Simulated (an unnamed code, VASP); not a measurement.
One calculation of Co, two programs

```
CELL_PARAMETERS angstrom
2.42715 0.00000 0.00000
-1.21357 2.10197 0.00000
0.00000 0.00000 3.91265
ATOMIC_POSITIONS crystal
Co 0.33333 0.66667 0.25000
Co 0.66667 0.33333 0.75000
```

Alike in both runs: task single point; functional r2SCAN; k mesh 15 × 15 × 8; occupations gaussian, width 0.03 eV; no spin polarisation.

|  | VASP | unnamed code |
| --- | --- | --- |
| version | VASP 6.6.1 | unnamed code |
| potentials or method | VASP PAW PBE potentials, release 64 (Co) | plane waves (500 eV) with PAW, scalar-relativistic |
| plane-wave cutoff (eV) | 520 | 500 |
| valence electrons in the cell | 18 | 34 |

|  | VASP | unnamed code | unnamed code less VASP |
| --- | --- | --- | --- |
| pressure (GPa) | -0.8 | -1.0 | -0.21 |
| traceless stress, the component that is largest in VASP (GPa) | -0.16 | -0.11 | +0.050 |

VASP's potentials were made for PBE, not for r2SCAN. The functional is the same, so the differences come from potentials, cutoffs and numerics. VASP's potentials hold 18 valence electrons a cell and the unnamed code's 34, so a difference there can come from the potentials and not from the codes.

Time and hardware:

|  | VASP | unnamed code |
| --- | --- | --- |
| wall time | not given | 2.1 s |
| run on | 1 core | 2 threads |
| processor | Intel Xeon Platinum 8259CL (Skylake/Cascade Lake) | AMD EPYC 9R14 (Zen 4) |
| launch command | `mpirun -np 1 vasp_std > vasp.out` | `dft run input.yaml --threads 2 --pin off --max-ram 5120MiB --backend cpu --events-out ev --progress --plain --runs-dir out` |

Each time is that of a single run on a host shared with other jobs, which can slow it. A run may also have computed things that aren't shown. The unnamed code was a development build. These times show the scale of the cost.
